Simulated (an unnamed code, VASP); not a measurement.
## PtC4S2I2: VASP beside the unnamed code

Contents of INCAR:

```
PREC = Accurate ; ENCUT = 520
EDIFF = 1E-8 ; ISMEAR = -1
SIGMA = 0.05 ; LREAL = Auto
LASPH = T ; NELM = 80
ALGO = Normal ; ISIF = 2
LWAVE = F ; LCHARG = F
GGA = PE ; LEFG = T
NBANDS = 67 ; KPAR = 4
```

The input KPOINTS:

```
Automatic mesh
0
Gamma
  6 6 3
```

File POSCAR:

```
PtC4S2I2
1.0
    7.8205000000     -3.0230000000      0.0000000000
    7.8205000000      3.0230000000      0.0000000000
   -2.5982165654      0.0000000000     12.5794791498
Pt C S I
2 8 4 4
Direct
    0.5000000000      0.0000000000      0.5000000000
    0.0000000000      0.5000000000      0.0000000000
    0.3828000000      0.8188000000      0.6621000000
    0.1812000000      0.6172000000      0.8379000000
    0.6172000000      0.1812000000      0.3379000000
    0.8188000000      0.3828000000      0.1621000000
    0.8358000000      0.4738000000      0.5858000000
    0.5262000000      0.1642000000      0.9142000000
    0.1642000000      0.5262000000      0.4142000000
    0.4738000000      0.8358000000      0.0858000000
    0.6204000000      0.7810000000      0.6380000000
    0.2190000000      0.3796000000      0.8620000000
    0.3796000000      0.2190000000      0.3620000000
    0.7810000000      0.6204000000      0.1380000000
    0.2964300000      0.8926300000      0.3827100000
    0.1073700000      0.7035700000      0.1172900000
    0.7035700000      0.1073700000      0.6172900000
    0.8926300000      0.2964300000      0.8827100000
```

Input for the unnamed code:

```yaml
crystal:
  lattice:
    - [7.8205, -3.023, 0.0]
    - [7.8205, 3.023, 0.0]
    - [-2.5982165654, 0.0, 12.5794791498]
  atoms:
    - { symbol: Pt, position: [0.5, 0.0, 0.5] }
    - { symbol: Pt, position: [0.0, 0.5, 0.0] }
    - { symbol: C, position: [0.3828, 0.8188, 0.6621] }
    - { symbol: C, position: [0.1812, 0.6172, 0.8379] }
    - { symbol: C, position: [0.6172, 0.1812, 0.3379] }
    - { symbol: C, position: [0.8188, 0.3828, 0.1621] }
    - { symbol: C, position: [0.8358, 0.4738, 0.5858] }
    - { symbol: C, position: [0.5262, 0.1642, 0.9142] }
    - { symbol: C, position: [0.1642, 0.5262, 0.4142] }
    - { symbol: C, position: [0.4738, 0.8358, 0.0858] }
    - { symbol: S, position: [0.6204, 0.781, 0.638] }
    - { symbol: S, position: [0.219, 0.3796, 0.862] }
    - { symbol: S, position: [0.3796, 0.219, 0.362] }
    - { symbol: S, position: [0.781, 0.6204, 0.138] }
    - { symbol: I, position: [0.29643, 0.89263, 0.38271] }
    - { symbol: I, position: [0.10737, 0.70357, 0.11729] }
    - { symbol: I, position: [0.70357, 0.10737, 0.61729] }
    - { symbol: I, position: [0.89263, 0.29643, 0.88271] }
kpoints:
  mp_grid: { grid: [6, 6, 3] }
scf:
  occupations: { method: fermi_dirac, width: 0.05 }
hamiltonian:
  xc: pbe
  pseudopotentials: { kind: paw }
output:
  forces: true
  stress: true
  populations: true
  efg:
    quadrupole_moments_barn: { S: -0.0694, I: -0.68822 }
    contact_densities: true
  write_density: true
  write_potential: true
  elf: true
  volumetric_format: npy
```

Alike in both runs: task electric field gradients; functional PBE; k mesh 6 × 6 × 3; occupations fermi-dirac, width 0.05 eV; no spin polarisation.

|  | VASP | unnamed code |
| --- | --- | --- |
| version | VASP 6.6.1 | unnamed code |
| potentials or method | VASP PAW PBE potentials, release 64 (Pt, C, S, I) | plane-wave PAW, scalar-relativistic |
| plane-wave cutoff (eV) | 520 | 420 |
| valence electrons in the cell | 104 | 160 |

```csv
,VASP,unnamed code,unnamed code less VASP
pressure (GPa),-3.5,-3.5,+0.06
"traceless stress, the component that is largest in VASP (GPa)",-2.47,-2.47,-0.002
rms of the force components (eV/Å),1.153,1.151,-0.0017
size of Vzz on the site where it differs most (V/Å²),288.5,202.1,-86.32
```

Atom by atom the forces differ by 0.010 eV/Å (rms over components). VASP's potentials hold 104 valence electrons a cell and the unnamed code's 160, so a difference there can come from the potentials and not from the codes.

Spin-orbit coupling is off throughout.

Time and hardware:

|  | VASP | unnamed code |
| --- | --- | --- |
| wall time | not given | 109 s |
| run on | 4 cores (one MPI rank each) | 2 threads |
| processor | Intel Xeon Platinum 8375C (Ice Lake) | Arm Neoverse V2 |
| launch command | `mpirun -np 4 vasp_std > vasp.out` | `dft run input.yaml --threads 2 --pin off --max-ram 5120MiB --backend cpu --events-out ev --progress --plain --runs-dir out` |

Each run was timed once on a host shared with other jobs, which can slow it. A run may also have computed things that aren't shown. The unnamed code was a development build.
